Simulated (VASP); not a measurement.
# Pm (Im-3m) in VASP: notebook

The runs below take Pm through single point, with PBE+U.

Everything below comes from runs of VASP 6.6.1. Logs are shortened: lines on timing, memory, paths and dates and some standing lists are left out, and cuts for length are marked.

## (1) The cell of the first run

Symmetry: Im-3m, No. 229, cubic system. Conventional cell: a = 4.065 Å, b = 4.065 Å, c = 4.065 Å, α = 90.00°, β = 90.00°, γ = 90.00°. Within 4.6 Å of Pm (site symmetry m-3m) lie 14 Pm at 3.52 to 4.07 Å.

This isn't the form of Pm at room conditions, which is double hcp.

## (2) Single point, PBE+U, collinear spin, ferromagnetic start

File INCAR:

```
SYSTEM = Pm
ALGO = Normal
EDIFF = 1E-6
ENCUT = 600
GGA = PE
GGA_COMPAT = .FALSE.
ISIF = 2
ISMEAR = 0
ISPIN = 2
LASPH = .TRUE.
LCHARG = .TRUE.
LDAU = .TRUE.
LDAUJ = 0
LDAUL = 3
LDAUPRINT = 1
LDAUTYPE = 2
LDAUU = 6
LELF = .TRUE.
LMAXMIX = 6
LORBIT = 11
LREAL = .FALSE.
LVHAR = .TRUE.
LWAVE = .FALSE.
MAGMOM = 4
NBANDS = 18
NELM = 200
PREC = Accurate
SIGMA = 0.05
```

File KPOINTS:

```
k-points
0
G
  5 5 5
  0 0 0
```

File POSCAR:

```
Pm
1.0
   -2.0326459911      2.0326459911      2.0326459911
    2.0326459911     -2.0326459911      2.0326459911
    2.0326459911      2.0326459911     -2.0326459911
Pm
1
Direct
    0.0000000000      0.0000000000      0.0000000000
```

Potentials or basis: VASP PAW PBE potentials, release 64 (Pm).

The run is started by

```
$ cat potpaw_PBE.64/Pm/POTCAR > POTCAR
$ mpirun -np 1 vasp_std > vasp.out
```

OUTCAR:

```text
SYSTEM = Pm
   EDIFF = 1E-6
   ENCUT = 600
   GGA = PE
   ISIF = 2
   ISMEAR = 0
   ISPIN = 2
   LASPH = .TRUE.
   LORBIT = 11
   LREAL = .FALSE.
   NELM = 200
   PREC = Accurate

 ion  position               nearest neighbor table
   1  0.000  0.000  0.000-

  LATTYP: Found a body centered cubic cell.
 ALAT       =     4.0652919822

  Lattice vectors:

 A1 = (  -2.0326459911,   2.0326459911,   2.0326459911)
 A2 = (   2.0326459911,  -2.0326459911,   2.0326459911)
 A3 = (   2.0326459911,   2.0326459911,  -2.0326459911)

Analysis of symmetry for initial positions (statically):
=====================================================================
 Subroutine PRICEL returns:
 Original cell was already a primitive cell.

 Routine SETGRP: Setting up the symmetry group for a
 body centered cubic supercell.

 Subroutine GETGRP returns: Found 48 space group operations
 (whereof 48 operations were pure point group operations)
 out of a pool of 48 trial point group operations.

The static configuration has the point symmetry O_h .

Analysis of symmetry for dynamics (positions and initial velocities):
=====================================================================
 Subroutine PRICEL returns:
 Original cell was already a primitive cell.

 Routine SETGRP: Setting up the symmetry group for a
 body centered cubic supercell.

 Subroutine GETGRP returns: Found 48 space group operations
 (whereof 48 operations were pure point group operations)
 out of a pool of 48 trial point group operations.

The dynamic configuration has the point symmetry O_h .

Analysis of structural, dynamic, and magnetic symmetry:
=====================================================================
 Subroutine PRICEL returns:
 Original cell was already a primitive cell.

 Routine SETGRP: Setting up the symmetry group for a
 body centered cubic supercell.

 Subroutine GETGRP returns: Found 48 space group operations
 (whereof 48 operations were pure point group operations)
 out of a pool of 48 trial point group operations.

The overall configuration has the point symmetry O_h .

 Subroutine INISYM returns: Found 48 space group operations
 (whereof 48 operations are pure point group operations),
 and found     1 'primitive' translations

----------------------------------------------------------------------------------------

                                     Primitive cell

  volume of cell :      33.5927

  direct lattice vectors                    reciprocal lattice vectors
    -2.032645991  2.032645991  2.032645991     0.000000000  0.245984791  0.245984791
     2.032645991 -2.032645991  2.032645991     0.245984791  0.000000000  0.245984791
     2.032645991  2.032645991 -2.032645991     0.245984791  0.245984791  0.000000000

  length of vectors
     3.520646130  3.520646130  3.520646130     0.347875028  0.347875028  0.347875028

  position of ions in fractional coordinates (direct lattice)
     0.000000000  0.000000000  0.000000000

  ion indices of the primitive-cell ions
   primitive index   ion index
                 1           1

[... 96 lines left out ...]
   NGX = 13   NGY = 13   NGZ = 13

atom =   1  type =  1  l = 3

 onsite density matrix

spin component  1

  0.6235 -0.0000  0.4614 -0.0000  0.0000  0.0000 -0.0000
 -0.0000  0.9804  0.0000 -0.0000  0.0000  0.0000  0.0000
  0.4614  0.0000  0.3852  0.0000  0.0000  0.0000 -0.0000
 -0.0000 -0.0000  0.0000  0.9809  0.0000 -0.0000 -0.0000
  0.0000  0.0000  0.0000  0.0000  0.3852  0.0000 -0.4614
  0.0000  0.0000  0.0000 -0.0000  0.0000  0.0278  0.0000
 -0.0000  0.0000 -0.0000 -0.0000 -0.4614  0.0000  0.6235

spin component  2

  0.0009  0.0000 -0.0002 -0.0000 -0.0000 -0.0000  0.0000
  0.0000  0.0002 -0.0000  0.0000 -0.0000  0.0000 -0.0000
 -0.0002 -0.0000  0.0010 -0.0000  0.0000  0.0000  0.0000
 -0.0000  0.0000 -0.0000  0.0007 -0.0000  0.0000  0.0000
 -0.0000 -0.0000  0.0000 -0.0000  0.0010 -0.0000  0.0002
 -0.0000  0.0000  0.0000  0.0000 -0.0000  0.0012 -0.0000
  0.0000 -0.0000  0.0000  0.0000  0.0002 -0.0000  0.0009

 occupancies and eigenvectors

  o =  0.0002  v =  0.0000  0.0000  0.0000  0.0000  0.0000  0.0000  0.0000  0.0000 -1.0000 -0.0000  0.0000 -0.0000  0.0000 -0.0000      0.0000  0.0000  0.0000  0.0000  0.0000  0.0000  0.0000  0.0000  0.0000  0.0000  0.0000  0.0000  0.0000  0.0000
  o =  0.0007  v =  0.0000  0.0000  0.0000  0.0000  0.0000  0.0000  0.0000 -0.0004 -0.0000 -0.0003 -1.0000 -0.0013  0.0000  0.0017      0.0000  0.0000  0.0000  0.0000  0.0000  0.0000  0.0000  0.0000  0.0000  0.0000  0.0000  0.0000  0.0000  0.0000
  o =  0.0007  v =  0.0000  0.0000  0.0000  0.0000  0.0000  0.0000  0.0000  0.7906  0.0000  0.6124 -0.0005  0.0010  0.0000 -0.0012      0.0000  0.0000  0.0000  0.0000  0.0000  0.0000  0.0000  0.0000  0.0000  0.0000  0.0000  0.0000  0.0000  0.0000
  o =  0.0007  v =  0.0000  0.0000  0.0000  0.0000  0.0000  0.0000  0.0000  0.0012 -0.0000  0.0010  0.0022 -0.6124  0.0000  0.7906      0.0000  0.0000  0.0000  0.0000  0.0000  0.0000  0.0000  0.0000  0.0000  0.0000  0.0000  0.0000  0.0000  0.0000
  o =  0.0012  v =  0.0000  0.0000  0.0000  0.0000  0.0000  0.0000  0.0000  0.0002 -0.0000 -0.0002  0.0000  0.0003  1.0000  0.0002      0.0000  0.0000  0.0000  0.0000  0.0000  0.0000  0.0000  0.0000  0.0000  0.0000  0.0000  0.0000  0.0000  0.0000
  o =  0.0012  v =  0.0000  0.0000  0.0000  0.0000  0.0000  0.0000  0.0000  0.6124  0.0000 -0.7906  0.0000  0.0009 -0.0003  0.0007      0.0000  0.0000  0.0000  0.0000  0.0000  0.0000  0.0000  0.0000  0.0000  0.0000  0.0000  0.0000  0.0000  0.0000
  o =  0.0012  v =  0.0000  0.0000  0.0000  0.0000  0.0000  0.0000  0.0000  0.0007  0.0000 -0.0009  0.0000 -0.7906  0.0004 -0.6124      0.0000  0.0000  0.0000  0.0000  0.0000  0.0000  0.0000  0.0000  0.0000  0.0000  0.0000  0.0000  0.0000  0.0000
  o =  0.0278  v = -0.0025  0.0000  0.0033 -0.0000  0.0668 -0.9964  0.0517  0.0000  0.0000  0.0000  0.0000  0.0000  0.0000  0.0000      0.0000  0.0000  0.0000  0.0000  0.0000  0.0000  0.0000  0.0000  0.0000  0.0000  0.0000  0.0000  0.0000  0.0000
  o =  0.0278  v =  0.6124  0.0000 -0.7906 -0.0000  0.0002 -0.0041  0.0002  0.0000  0.0000  0.0000  0.0000  0.0000  0.0000  0.0000      0.0000  0.0000  0.0000  0.0000  0.0000  0.0000  0.0000  0.0000  0.0000  0.0000  0.0000  0.0000  0.0000  0.0000
  o =  0.0278  v = -0.0000 -0.0000  0.0000  0.0000 -0.7877 -0.0845 -0.6102  0.0000  0.0000  0.0000  0.0000  0.0000  0.0000  0.0000      0.0000  0.0000  0.0000  0.0000  0.0000  0.0000  0.0000  0.0000  0.0000  0.0000  0.0000  0.0000  0.0000  0.0000
  o =  0.9804  v =  0.0000 -1.0000  0.0000 -0.0000 -0.0000  0.0000  0.0000  0.0000  0.0000  0.0000  0.0000  0.0000  0.0000  0.0000      0.0000  0.0000  0.0000  0.0000  0.0000  0.0000  0.0000  0.0000  0.0000  0.0000  0.0000  0.0000  0.0000  0.0000
  o =  0.9809  v =  0.7906  0.0000  0.6124  0.0015  0.0018  0.0000 -0.0023  0.0000  0.0000  0.0000  0.0000  0.0000  0.0000  0.0000      0.0000  0.0000  0.0000  0.0000  0.0000  0.0000  0.0000  0.0000  0.0000  0.0000  0.0000  0.0000  0.0000  0.0000
  o =  0.9809  v = -0.0012 -0.0000 -0.0010  0.9991  0.0253 -0.0000 -0.0327  0.0000  0.0000  0.0000  0.0000  0.0000  0.0000  0.0000      0.0000  0.0000  0.0000  0.0000  0.0000  0.0000  0.0000  0.0000  0.0000  0.0000  0.0000  0.0000  0.0000  0.0000
  o =  0.9809  v = -0.0022 -0.0000 -0.0017 -0.0414  0.6118  0.0000 -0.7899  0.0000  0.0000  0.0000  0.0000  0.0000  0.0000  0.0000      0.0000  0.0000  0.0000  0.0000  0.0000  0.0000  0.0000  0.0000  0.0000  0.0000  0.0000  0.0000  0.0000  0.0000

 number of electron      14.9999997 magnetization       4.9035311

 Free energy of the ion-electron system (eV)
  ---------------------------------------------------
  ext. energy  EPLUGINS =         0.00000000
  ---------------------------------------------------
  free energy    TOTEN  =        -6.57008649 eV

  energy without entropy =       -6.56955535  energy(sigma->0) =       -6.56982092

 E-fermi :   6.2161     XC(G=0):  -9.9961

 val. band max:        6.1840771159   @ k =  -0.2000   0.2000   0.2000
 cond. band min:       6.3096600856   @ k =   0.2000   0.2000   0.0000
 fundamental gap:      0.1255829696
 Fermi energy:         6.2160539578

 spin component 1

 k-point     1 :       0.0000    0.0000    0.0000
  band No.  band energies     occupation
      1     -33.7766      1.00000
      2     -13.4207      1.00000
      3     -13.4207      1.00000
      4     -13.4207      1.00000
      5       0.2922      1.00000
      6       0.6514      1.00000
[... 186 lines left out ...]
      4     -14.0459      1.00000
      5       0.0633      1.00000
      6       0.5440      1.00000
[... 10 lines left out ...]
     17      11.3957      0.00000
     18      15.3479      0.00000
 Fermi energy:         6.2160539578

 spin component 2

 k-point     1 :       0.0000    0.0000    0.0000
  band No.  band energies     occupation
      1     -31.7617      1.00000
      2     -11.8636      1.00000
      3     -11.8636      1.00000
      4     -11.8636      1.00000
      5       2.6635      1.00000
      6       8.4805      0.00000
[... 187 lines left out ...]
      5       5.2087      1.00000
      6       5.3893      1.00000
[... 10 lines left out ...]
     17      13.0097      0.00000
     18      16.6678      0.00000

------------------------ aborting loop because EDIFF is reached ----------------------------------------

  FORCE on cell =-STRESS in cart. coord.  units (eV):
  Direction    XX          YY          ZZ          XY          YZ          ZX
  --------------------------------------------------------------------------------------
  -------------------------------------------------------------------------------------
  Total        0.3639718      0.3639718      0.3639718      0.0000000     -0.0000000     -0.0000000
  in kB       17.3593371     17.3593371     17.3593371      0.0000000     -0.0000000     -0.0000000
  external PRESSURE =      17.3593371 kB  Pullay stress =       0.0000000 kB

 VOLUME and BASIS-vectors are now :
 -----------------------------------------------------------------------------
  energy-cutoff  :      600.00
  volume of cell :       33.59
      direct lattice vectors                 reciprocal lattice vectors
    -2.032645991  2.032645991  2.032645991     0.000000000  0.245984791  0.245984791
     2.032645991 -2.032645991  2.032645991     0.245984791  0.000000000  0.245984791
     2.032645991  2.032645991 -2.032645991     0.245984791  0.245984791  0.000000000

 POSITION                                       TOTAL-FORCE (eV/Angst)
 -----------------------------------------------------------------------------------
      0.00000      0.00000      0.00000         0.000000     -0.000000      0.000000
 -----------------------------------------------------------------------------------
    total drift:                                0.000000     -0.000000     -0.000000

  FREE ENERGIE OF THE ION-ELECTRON SYSTEM (eV)
  ---------------------------------------------------
  free  energy   TOTEN  =        -6.5700864884 eV

  energy  without entropy=       -6.5695553495  energy(sigma->0) =       -6.56982092

 total charge

# of ion       s       p       d       f       tot
--------------------------------------------------
    1        2.050   5.511   0.688   4.010  12.258

 magnetization (x)

# of ion       s       p       d       f       tot
--------------------------------------------------
    1       -0.004   0.037   0.280   3.998   4.312
```

Run time: 42 s. Hardware: 1 thread of Intel Xeon 8481C, shared host; peak memory 0.18 GiB.

What came out:

```
Free energy                                           : -6.5701 eV
Pressure                                              : 1.7 GPa
Net moment                                            : 4.90 μB per cell
Site moments                                          : Pm +4.31 μB
Valence electrons inside the program's atomic spheres : Pm 12.26
```

Levels at points of the mesh, in eV from the Fermi level:
Spin up:
```tsv
k point	band 6	band 7	band 8	band 9	band 10	band 11	band 12	band 13	band 14	band 15
(0.00, 0.00, 0.00)	-5.56	-5.56	-5.56	-4.48	0.55	0.55	0.55	1.26	1.26	1.26
```
Spin down:
```tsv
k point	band 1	band 2	band 3	band 4	band 5	band 6	band 7	band 8	band 9	band 10
(0.00, 0.00, 0.00)	-37.98	-18.08	-18.08	-18.08	-3.55	2.26	2.26	2.26	2.62	2.62
```

Eigenvalues of the final occupation matrices:
```csv
site,spin,trace,eigenvalues
site 1 f,1,4.01,0.03 0.03 0.03 0.98 0.98 0.98 0.98
site 1 f,2,0.01,0.00 0.00 0.00 0.00 0.00 0.00 0.00
```

Caveat: the k points lie up to 0.44 Å⁻¹ apart; the magnetic or orbital state may not be the lowest; spin-orbit coupling is left out, which moves the levels of the heavy elements; the U is typed as a test and isn't derived for this compound. The state reached can hang on the start; a lower one may exist.

## (3) Single point, PBE+U, collinear spin, ferromagnetic start (37.08 Å³/atom)

This run uses another cell than the first one, of 37.08 Å³/atom.

File INCAR:

```
SYSTEM = Pm
PREC = Accurate
ENCUT = 600
EDIFF = 1E-6
ISMEAR = 0
SIGMA = 0.05
LREAL = .False.
LASPH = .True.
NELM = 200
ALGO = Normal
ISIF = 2
LWAVE = .False.
LCHARG = .False.
ISPIN = 2
MAGMOM = 5.47
LORBIT = 11
LMAXMIX = 6
LDAU = .True.
LDAUTYPE = 2
LDAUL = 3
LDAUU = 6
LDAUJ = 0
LDAUPRINT = 1
GGA = PE
NBANDS = 18
GGA_COMPAT = .False.
```

File KPOINTS:

```
regular mesh
0
Gamma
  8 8 8
  0 0 0
```

File POSCAR:

```
Pm
1.0
   -2.1006364440      2.1006364440      2.1006364440
    2.1006364440     -2.1006364440      2.1006364440
    2.1006364440      2.1006364440     -2.1006364440
Pm
1
Direct
    0.0000000000      0.0000000000      0.0000000000
```

Potentials or basis: VASP PAW PBE potentials, release 64 (Pm).

The run is started by

```
$ cat potpaw_PBE.64/Pm/POTCAR > POTCAR
$ mpirun -np 1 vasp_std > vasp.out
```

Wall time 1.8 min (1 thread of Intel Xeon 8481C, shared host); peak memory 0.22 GiB.

It converged, with:

| Quantity | Value |
| --- | --- |
| Free energy | -6.5433 eV |
| Pressure | -1.1 GPa |
| Net moment | 4.96 μB per cell |
| Site moments | Pm +4.33 μB |
| Valence electrons inside the program's atomic spheres | Pm 12.21 |

Levels at points of the mesh, in eV from the Fermi level:
Spin up:
```tsv
k point	band 8	band 9	band 10	band 11	band 12	band 13
(0.00, 0.00, 0.00)	-5.71	-4.42	0.44	0.44	0.44	1.18
(0.50, 0.00, 0.00)	-5.73	-2.18	-0.32	0.53	0.55	0.70
(0.50, 0.50, 0.50)	-5.79	-1.83	-1.83	0.78	0.78	0.78
```
Spin down:
```csv
k point,band 3,band 4,band 5,band 6,band 7,band 8
"(0.00, 0.00, 0.00)",-18.34,-18.34,-3.52,2.15,2.15,2.15
"(0.50, 0.00, 0.00)",-18.60,-18.35,-1.32,0.60,2.03,2.66
"(0.50, 0.50, 0.50)",-18.90,-18.90,-1.04,-1.04,3.03,3.03
```

Eigenvalues of the final occupation matrices:
```tsv
site	spin	trace	eigenvalues
site 1 f	1	4.03	0.03 0.03 0.03 0.98 0.98 0.98 0.98
site 1 f	2	0.00	0.00 0.00 0.00 0.00 0.00 0.00 0.00
```

Caveat: the magnetic or orbital state may not be the lowest; spin-orbit coupling is left out, which moves the levels of the heavy elements; the U is typed as a test and isn't derived for this compound.

[end of part 1 of 2]
